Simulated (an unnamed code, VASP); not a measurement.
**Two plane-wave programs on SnO2**

The input POSCAR:

```
SnO2
1.0
    0.0000000000      2.5741500000      2.5741500000
    2.5741500000      0.0000000000      2.5741500000
    2.5741500000      2.5741500000      0.0000000000
Sn O
1 2
Direct
    0.0000000000      0.0000000000      0.0000000000
    0.7500000000      0.7500000000      0.7500000000
    0.2500000000      0.2500000000      0.2500000000
```

The input INCAR.step1:

```
SYSTEM = SnO2
PREC = Accurate
ENCUT = 520
EDIFF = 1E-5
ISMEAR = -1
SIGMA = 0.05
LREAL = .FALSE.
LASPH = .TRUE.
NELM = 100
ALGO = Normal
ISIF = 2
LWAVE = .TRUE.
GGA = PE
NBANDS = 20
```

INCAR.step2

```
SYSTEM = SnO2
PREC = Accurate
ENCUT = 520
EDIFF = 1E-6
ISMEAR = -1
SIGMA = 0.05
LREAL = .FALSE.
LASPH = .TRUE.
NELM = 100
ALGO = Normal
ISIF = 2
LWAVE = .FALSE.
LCHARG = .TRUE.
GGA = B3
LHFCALC = .TRUE.
AEXX = 0.2
AGGAX = 0.72
AGGAC = 0.81
ALDAC = 0.19
PRECFOCK = Normal
LELF = .TRUE.
LVHAR = .TRUE.
ISTART = 1
NBANDS = 20
```

Contents of KPOINTS:

```
regular mesh
0
G
  5 5 5
  0 0 0
```

File input.yaml:

```yaml
crystal:
  lattice:
    - [0.0, 2.57415, 2.57415]
    - [2.57415, 0.0, 2.57415]
    - [2.57415, 2.57415, 0.0]
  atoms:
    - { symbol: Sn, position: [0.0, 0.0, 0.0] }
    - { symbol: O, position: [0.75, 0.75, 0.75] }
    - { symbol: O, position: [0.25, 0.25, 0.25] }
hamiltonian:
  xc: b3lyp
  pseudopotentials: { kind: paw }
kpoints:
  mp_grid: { grid: [5, 5, 5] }
scf:
  occupations: { method: fermi_dirac, width: 0.05 }
output:
  forces: true
  stress: true
  eigenvalues: true
  write_density: true
  write_potential: true
  elf: true
  volumetric_format: npy
```

Alike in both runs: task single point; functional B3LYP; k mesh 5 × 5 × 5; occupations fermi-dirac, width 0.05 eV; no spin polarisation.

|  | VASP | unnamed code |
| --- | --- | --- |
| version | VASP 6.6.1 | unnamed code |
| potentials or method | VASP PAW PBE potentials, release 64 (Sn_d, O) | unnamed-code PAW |
| plane-wave cutoff (eV) | 520 | 420 |
| valence electrons in the cell | 26 | 26 |

|  | VASP | unnamed code | unnamed code less VASP |
| --- | --- | --- | --- |
| gap on the k mesh at the Fermi level (eV) | 1.62 | 1.56 | -0.064 |
| least direct gap on the mesh (eV) | 2.83 | 2.76 | -0.071 |
| pressure (GPa) | -4.6 | -5.4 | -0.75 |

VASP's potentials were made for PBE, not for B3LYP. The functional is the same, so the differences come from potentials, cutoffs and numerics.

The k mesh is coarse, so the values compare programs but aren't converged. Noted on the unnamed code's run: odd divisions of the mesh miss points on the zone boundary, where band edges often lie, so the gap on the mesh can be too wide.

How long it took:

|  | VASP | unnamed code |
| --- | --- | --- |
| wall time | not given | 10 s |
| run on | 1 core | 2 threads |
| processor | Intel Xeon Platinum 8259CL (Skylake/Cascade Lake) | Arm Neoverse V1 |
| launch command | `mpirun -np 1 vasp_std > vasp.out` | `dft run input.yaml --threads 2 --pin off --max-ram 5632MiB --backend cpu --events-out ev --progress --plain --runs-dir out` |

Each time is that of a single run on a host shared with other jobs, which can slow it. A time includes anything else that the run computed. The unnamed code was a development build. These times show the scale of the cost.
